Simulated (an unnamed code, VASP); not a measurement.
One calculation of Li2ScS2, two programs

```xyz
5
Lattice="1.8428 1.0640 6.9320 -1.8428 1.0640 6.9320 0.0000 -2.1279 6.9320" Properties=species:S:1:pos:R:3 pbc="T T T"
Li    0.0000    0.0000    7.6701
Li    0.0000    0.0000   13.1258
Sc    0.0000    0.0000   10.3980
S     0.0000    0.0000    5.0989
S     0.0000    0.0000   15.6971
```

Alike in both runs: functional PBE; k mesh 5 × 5 × 5; occupations gaussian, width 0.2 eV; no spin polarisation.

The unnamed code relaxed the structure, and its values are those at the end. VASP's run is a single point on that final structure, the one shown.

```csv
,VASP,unnamed code
version,VASP 6.6.1,unnamed code
potentials or method,"VASP PAW PBE potentials, release 64 (Li_sv, Sc_sv, S)","scalar-relativistic, plane waves, PAW"
plane-wave cutoff (eV),520,420
valence electrons in the cell,29,29
```

The unnamed code gave:

```
gap on the k mesh at the Fermi level (eV) : none
rms of the force components (eV/Å)        : 0.004
```

What did VASP give for the same quantities?

gap on the k mesh at the Fermi level (eV): none; rms of the force components (eV/Å): 0.009.

A gap of «none» marks a metal or a gap that the smearing closes.

The k mesh is coarse, so the values compare programs but aren't converged. Noted on VASP's run: the cutoff is under 1.25 times that of the potentials, so the pressure is a little rough.

Time and hardware:

- unnamed code: 17 s of wall time on 1 thread of an Intel Xeon Platinum 8375C (Ice Lake), started by `dft run input.yaml --threads 1 --pin off --max-ram 2560MiB --backend cpu --events-out ev --progress --plain --runs-dir out`.

Each run was timed once on a shared host, so it is rough. The unnamed code's time covers its whole relaxation, of 10 steps. The unnamed code was a development build. These times show the scale of the cost.
